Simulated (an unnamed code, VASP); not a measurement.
**Mo: VASP beside the unnamed code**

```
CELL_PARAMETERS angstrom
4.68415 0.00000 0.00000
-2.34207 4.05659 0.00000
0.00000 0.00000 2.57166
ATOMIC_POSITIONS crystal
Mo 0.00000 0.00000 0.00000
Mo 0.33333 0.66667 0.50000
Mo 0.66667 0.33333 0.50000
```

Alike in both runs: task single point; functional revPBE; k mesh 9 × 9 × 14; occupations fermi-dirac, width 0.1 eV; no spin polarisation.

|  | VASP | unnamed code |
| --- | --- | --- |
| version | VASP 6.6.1 | unnamed code |
| potentials or method | VASP PAW PBE potentials, release 64 (Mo_sv) | plane waves (420 eV) with PAW, scalar-relativistic |
| plane-wave cutoff (eV) | 520 | 420 |
| valence electrons in the cell | 42 | 42 |

```tsv
	VASP	unnamed code	unnamed code less VASP
pressure (GPa)	0.5	0.1	-0.46
traceless stress, the component that is largest in VASP (GPa)	-0.73	-0.85	-0.114
```

VASP's potentials were made for PBE, not for revPBE.
